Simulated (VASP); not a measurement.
# TaSe2 in VASP: single point with PBEsol+D3(BJ)

Aim: the single point of TaSe2 with PBEsol+D3(BJ).

Everything below comes from runs of VASP 6.6.1. Logs are shortened: lines on timing, memory, paths and dates and some standing lists are left out, and cuts for length are marked.

### 1 The cell of the first run

The cell holds a slab with vacuum, 9 atoms: a = 5.875 Å, b = 5.875 Å, c = 21.540 Å, α = 90.00°, β = 90.00°, γ = 120.00°.

### 2 Single point, PBEsol+D3(BJ)

Input file INCAR:

```
PREC = Accurate ; ENCUT = 400
EDIFF = 1E-6 ; ISMEAR = 0
SIGMA = 0.04 ; LREAL = F
LASPH = T ; NELM = 120
ALGO = Normal ; ISIF = 2
LWAVE = F ; LCHARG = T
LDIPOL = T ; IDIPOL = 3
DIPOL = 0.5 0.5 0.426 ; GGA = PS
IVDW = 12 ; LELF = T
LVHAR = T ; LVACPOTAV = T
NBANDS = 44 ; GGA_COMPAT = F
NELMDL = -8
```

Input file KPOINTS:

```
regular mesh
0
Gamma
  6 6 1
```

Input file POSCAR:

```
TaSe2
1.0
    0.0000000284      5.8754455895      0.0000000000
   -5.0882851533     -2.9377227702      0.0000000000
    0.0000000000      0.0000000000     21.5400000000
Se Ta
6 3
Direct
    0.3333330000      0.3333330000      0.3484866738
    1.0017876736      0.6649499795      0.3478675136
    0.6682854870      0.9978713737      0.3486388418
    0.3361561719      0.3318771224      0.5040965943
    1.0047375292      0.6657152987      0.5028989997
    0.6689705283      0.9971149611      0.5040099125
    0.6697193334      0.6644761444      0.4264514660
    0.3354377596      0.9991527065      0.4259400801
    1.0017913622      0.3318675489      0.4263911560
```

Potentials or basis: VASP PAW PBE potentials, release 64 (Se, Ta_pv).

Run with:

```console
$ cat potpaw_PBE.64/Se/POTCAR potpaw_PBE.64/Ta_pv/POTCAR > POTCAR
$ mpirun -np 1 vasp_std > vasp.out
```

OUTCAR:

```text
PREC = Accurate
   ENCUT = 400
   EDIFF = 1E-6
   ISMEAR = 0
   LREAL = F
   LASPH = T
   NELM = 120
   ISIF = 2
   GGA = PS
   IVDW = 12
   NELMDL = -8
 IVDW          = 12

 ion  position               nearest neighbor table
   1  0.333  0.333  0.348-   9 2.57   8 2.58   7 2.58
   2  0.002  0.665  0.348-   7 2.58   8 2.58   9 2.59
   3  0.668  0.998  0.349-   8 2.57   9 2.58   7 2.58
   4  0.336  0.332  0.504-   7 2.57   8 2.58   9 2.58
   5  0.005  0.666  0.503-   9 2.56   8 2.56   7 2.56
   6  0.669  0.997  0.504-   7 2.57   9 2.58   8 2.59
   7  0.670  0.664  0.426-   5 2.56   6 2.57   4 2.57   3 2.58   2 2.58   1 2.58   9 3.38   8 3.39
                             8 3.39   9 3.40   9 3.40   8 3.40
   8  0.335  0.999  0.426-   5 2.56   3 2.57   4 2.58   1 2.58   2 2.58   6 2.59   7 3.39   7 3.39
                             9 3.39   9 3.39   9 3.40   7 3.40
   9  0.002  0.332  0.426-   5 2.56   1 2.57   6 2.58   3 2.58   4 2.58   2 2.59   7 3.38   8 3.39
                             8 3.39   8 3.40   7 3.40   7 3.40

  LATTYP: Found a hexagonal cell.
 ALAT       =     5.8754455895
 C/A-ratio  =     3.6661049229

  Lattice vectors:

 A1 = (   0.0000000284,   5.8754455895,   0.0000000000)
 A2 = (  -5.0882851533,  -2.9377227702,   0.0000000000)
 A3 = (   0.0000000000,   0.0000000000,  21.5400000000)

Analysis of symmetry for initial positions (statically):
=====================================================================
 Subroutine PRICEL returns:
 Original cell was already a primitive cell.

 Routine SETGRP: Setting up the symmetry group for a
 hexagonal supercell.

 Subroutine GETGRP returns: Found  1 space group operations
 (whereof  1 operations were pure point group operations)
 out of a pool of 24 trial point group operations.

The static configuration has the point symmetry C_1 .

Analysis of symmetry for dynamics (positions and initial velocities):
=====================================================================
 Subroutine PRICEL returns:
 Original cell was already a primitive cell.

 Routine SETGRP: Setting up the symmetry group for a
 hexagonal supercell.

 Subroutine GETGRP returns: Found  1 space group operations
 (whereof  1 operations were pure point group operations)
 out of a pool of 24 trial point group operations.

The dynamic configuration has the point symmetry C_1 .

 Subroutine INISYM returns: Found  1 space group operations
 (whereof  1 operations are pure point group operations),
 and found     1 'primitive' translations

----------------------------------------------------------------------------------------

                                     Primitive cell

  volume of cell :     643.9586

  direct lattice vectors                    reciprocal lattice vectors
     0.000000028  5.875445589  0.000000000    -0.098264933  0.170199858  0.000000000
    -5.088285153 -2.937722770  0.000000000    -0.196529867  0.000000001  0.000000000
     0.000000000  0.000000000 21.540000000     0.000000000  0.000000000  0.046425255

  length of vectors
     5.875445589  5.875445590 21.540000000     0.196529867  0.196529867  0.046425255

  position of ions in fractional coordinates (direct lattice)
     0.333333000  0.333333000  0.348486674
     0.001787674  0.664949980  0.347867514
     0.668285487  0.997871374  0.348638842
     0.336156172  0.331877122  0.504096594
     0.004737529  0.665715299  0.502899000
     0.668970528  0.997114961  0.504009913
     0.669719333  0.664476144  0.426451466
     0.335437760  0.999152706  0.425940080
     0.001791362  0.331867549  0.426391156

  ion indices of the primitive-cell ions
   primitive index   ion index
                 1           1
                 2           2
                 3           3
                 4           4
                 5           5
                 6           6
                 7           7
                 8           8
                 9           9

----------------------------------------------------------------------------------------

 KPOINTS: regular mesh

Automatic generation of k-mesh.
 Grid dimensions read from file:
 generate k-points for:    6    6    1

 Generating k-lattice:

  Cartesian coordinates                     Fractional coordinates (reciprocal lattice)
    -0.016377489  0.028366643  0.000000000     0.166666667 -0.000000000  0.000000000
    -0.032754978  0.000000000  0.000000000    -0.000000000  0.166666667  0.000000000
     0.000000000  0.000000000  0.046425255     0.000000000  0.000000000  1.000000000

  Length of vectors
     0.032754978  0.032754978  0.046425255

  Shift w.r.t. Gamma in fractional coordinates (k-lattice)
     0.000000000  0.000000000  0.000000000

 Subroutine IBZKPT returns following result:
 ===========================================

 Found     20 irreducible k-points:

 Following reciprocal coordinates:
            Coordinates               Weight
  0.000000  0.000000  0.000000      1.000000
  0.166667  0.000000  0.000000      2.000000
  0.000000  0.166667  0.000000      2.000000
 -0.166667  0.166667  0.000000      2.000000
  0.333333  0.000000  0.000000      2.000000
  0.000000  0.333333  0.000000      2.000000
[... 12 lines left out ...]
  0.500000 -0.166667  0.000000      2.000000
  0.333333  0.333333  0.000000      2.000000
   k-points           NKPTS =     20   k-points in BZ     NKDIM =     20   number of bands    NBANDS=     44
   number of dos      NEDOS =    301   number of ions     NIONS =      9
   total plane-waves  NPLWV = 230400
   dimension x,y,z NGX =    40 NGY =   40 NGZ =  144
   dimension x,y,z NGXF=    80 NGYF=   80 NGZF=  288
   ions per type =               6   3
   NGX,Y,Z   is equivalent  to a cutoff of  11.32, 11.32, 11.11 a.u.
   NGXF,Y,Z  is equivalent  to a cutoff of  22.64, 22.64, 22.23 a.u.
 SYSTEM =  unknown system
   PREC   = accura    normal or accurate (medium, high low for compatibility)
   ISTART =      0    job   : 0-new  1-cont  2-samecut
   ICHARG =      2    charge: 1-file 2-atom 10-const
   ISPIN  =      1    spin polarized calculation?
   LNONCOLLINEAR =      F non collinear calculations
   LSORBIT =      F    spin-orbit coupling
   LASPH  =      T    aspherical Exc in radial PAW
   ENCUT  =  400.0 eV  29.40 Ry    5.42 a.u.   9.58  9.58 35.13*2*pi/ulx,y,z
   NELM   =    120;   NELMIN=  2; NELMDL= -8     # of ELM steps
   EDIFF  = 0.1E-05   stopping-criterion for ELM
   LREAL  =      F    real-space projection
   EDIFFG = 0.1E-04   stopping-criterion for IOM
   NSW    =      0    number of steps for IOM
   IBRION =     -1    ionic relax: 0-MD 1-quasi-New 2-CG
   NFREE  =      0    steps in history (QN), initial steepest desc. (CG)
   ISIF   =      2    stress and relaxation
   ISYM   =      2    0-nonsym 1-usesym 2-fastsym
   POTIM  = 0.5000    time-step for ionic-motion
   TEBEG  =    0.0;   TEEND  =   0.0 temperature during run
   PSTRESS=    0.0 pullay stress
   NELECT =      69.0000    total number of electrons
   NUPDOWN=      -1.0000    fix difference up-down
   EMIN   =  10.00;   EMAX   =-10.00  energy-range for DOS
   EFERMI =   0.00;   METHOD = LEGACY
   ISMEAR =     0;   SIGMA  =   0.04  broadening in eV -4-tet -1-fermi 0-gaus
   EFERMI_NEDOS =   21; number of points for ismear=-14 and -15
   IALGO  =     38    algorithm
   IMIX   =      4    mixing-type and parameters
     AMIX     =   0.40;   BMIX     =  1.00
     AMIX_MAG =   1.60;   BMIX_MAG =  1.00
  volume/ion in A,a.u.               =      71.55       482.85
  Fermi-wavevector in a.u.,A,eV,Ry     =   0.777568  1.469391  8.226252  0.604612
  Thomas-Fermi vector in A             =   1.880283
   LORBIT       =      0    0 simple, 1 ext, 2 COOP (PROOUT), +10 PAW based schemes
   GGA     = PS    functional components
   LHFCALC =     F    Hartree Fock is set to
   AEXX    =    0.0000 exact exchange contribution
   IVDW    =    12    specifies the selected vdW correction
   LEPSILON=     F    determine dielectric tensor
   LRPA    =     F    only Hartree local field effects (RPA)
 non-spin polarized calculation
 Gauss-broadening in eV      SIGMA  =   0.04
  energy-cutoff  :      400.00
  volume of cell :      643.96
 maximum number of plane-waves:     11771
 NGX is ok and might be reduce to    40
   NGX = 19   NGY = 19   NGZ = 71

 dipolmoment           0.000000      0.000000      0.004364 electrons x Angstroem

 number of electron      68.9999997 magnetization

 dipolmoment           0.000000      0.000000     -0.002921 electrons x Angstroem

 Free energy of the ion-electron system (eV)
  ---------------------------------------------------
  ext. energy  EPLUGINS =         0.00000000
  ---------------------------------------------------
  free energy    TOTEN  =       -68.01186975 eV

  energy without entropy =      -68.00629744  energy(sigma->0) =      -68.00908360

 E-fermi :  -2.5443     XC(G=0):  -3.6047

 val. band max:       -2.5994740064   @ k =   0.0000   0.5000   0.0000
 cond. band min:      -2.5383777344   @ k =   0.3333   0.0000   0.0000
 fundamental gap:      0.0610962720
 Fermi energy:        -2.5442817452

 k-point     1 :       0.0000    0.0000    0.0000
  band No.  band energies     occupation
      1     -37.0758      2.00000
      2     -37.0706      2.00000
      3     -37.0437      2.00000
      4     -37.0419      2.00000
      5     -36.9718      2.00000
      6     -36.9147      2.00000
[... 36 lines left out ...]
     43       1.1774      0.00000
     44       1.2069      0.00000

 k-point     2 :       0.1667    0.0000    0.0000
  band No.  band energies     occupation
      1     -37.0994      2.00000
      2     -37.0886      2.00000
      3     -37.0109      2.00000
      4     -37.0055      2.00000
      5     -36.9672      2.00000
      6     -36.9172      2.00000
[... 838 lines left out ...]
 k-point    20 :       0.3333    0.3333    0.0000
  band No.  band energies     occupation
      1     -37.0755      2.00000
      2     -37.0725      2.00000
      3     -37.0700      2.00000
      4     -36.9350      2.00000
      5     -36.9337      2.00000
      6     -36.9313      2.00000
[... 36 lines left out ...]
     43       1.2762      0.00000
     44       1.2984      0.00000

------------------------ aborting loop because EDIFF is reached ----------------------------------------

 Edisp (eV)   -2.48559

 E8    (eV) :    -1.7459

  FORCE on cell =-STRESS in cart. coord.  units (eV):
  Direction    XX          YY          ZZ          XY          YZ          ZX
  --------------------------------------------------------------------------------------
  -------------------------------------------------------------------------------------
  Total      -0.05872    -0.04458     0.78765     0.00379    -0.39038    -0.07183
  in kB      -0.14610    -0.11093     1.95968     0.00944    -0.97128    -0.17871
  external pressure =        0.57 kB  Pullay stress =        0.00 kB

 VOLUME and BASIS-vectors are now :
 -----------------------------------------------------------------------------
  energy-cutoff  :      400.00
  volume of cell :      643.96
      direct lattice vectors                 reciprocal lattice vectors
     0.000000028  5.875445589  0.000000000    -0.098264933  0.170199858  0.000000000
    -5.088285153 -2.937722770  0.000000000    -0.196529867  0.000000001  0.000000000
     0.000000000  0.000000000 21.540000000     0.000000000  0.000000000  0.046425255

 POSITION                                       TOTAL-FORCE (eV/Angst)
 -----------------------------------------------------------------------------------
     -1.69609      0.97924      7.50640         0.036241      0.123538     -0.048672
     -3.38346     -1.94294      7.49307        -0.004580     -0.005530      0.039012
     -5.07745      0.99501      7.50968        -0.013888      0.010802     -0.064521
     -1.68869      1.00010     10.85824         0.020928     -0.000477      0.051397
     -3.38735     -1.92785     10.83244        -0.003215     -0.064153      0.353435
     -5.07361      1.00125     10.85637        -0.043074     -0.040302      0.054640
     -3.38104      1.98285      9.18576        -0.020050     -0.099562     -0.163101
     -5.08397     -0.96439      9.17475        -0.047978      0.059030     -0.099437
     -1.68864     -0.96441      9.18447         0.075615      0.016654     -0.122753
 -----------------------------------------------------------------------------------
    total drift:                               -0.000001      0.000026     -0.000855

  FREE ENERGIE OF THE ION-ELECTRON SYSTEM (eV)
  ---------------------------------------------------
  free  energy   TOTEN  =       -70.4974557098 eV

  energy  without entropy=      -70.4918833976  energy(sigma->0) =      -70.49466955

 vacuum level on the upper side and lower side of the slab         2.846         2.863
```

Wall time 26 min (1 thread of Intel Xeon 8259CL, shared host); peak memory 0.67 GiB.

Results:

```
Free energy                : -70.4975 eV
Largest force              : 0.359 eV/Å
Band gap on the k mesh     : zero (an odd number of electrons rules out a gap without spin polarisation)
Dispersion energy per atom : -0.276 eV
```

Forces on the atoms (eV/Å):
```
Se   0.036  0.124 -0.049
Se  -0.005 -0.006  0.039
Se  -0.014  0.011 -0.065
Se   0.021  0.000  0.051
Se  -0.003 -0.064  0.353
Se  -0.043 -0.040  0.055
Ta  -0.020 -0.100 -0.163
Ta  -0.048  0.059 -0.099
Ta   0.076  0.017 -0.123
```

Caveat: the PAW data sets were made with another functional, which shifts forces and pressure a little; spin-orbit coupling is left out, which moves the levels of the heavy elements; an odd number of electrons without spin polarisation forces a metal; a magnetic or distorted state may lie lower.

The gap in the log of VASP goes by the Fermi energy; the results here count the filled bands.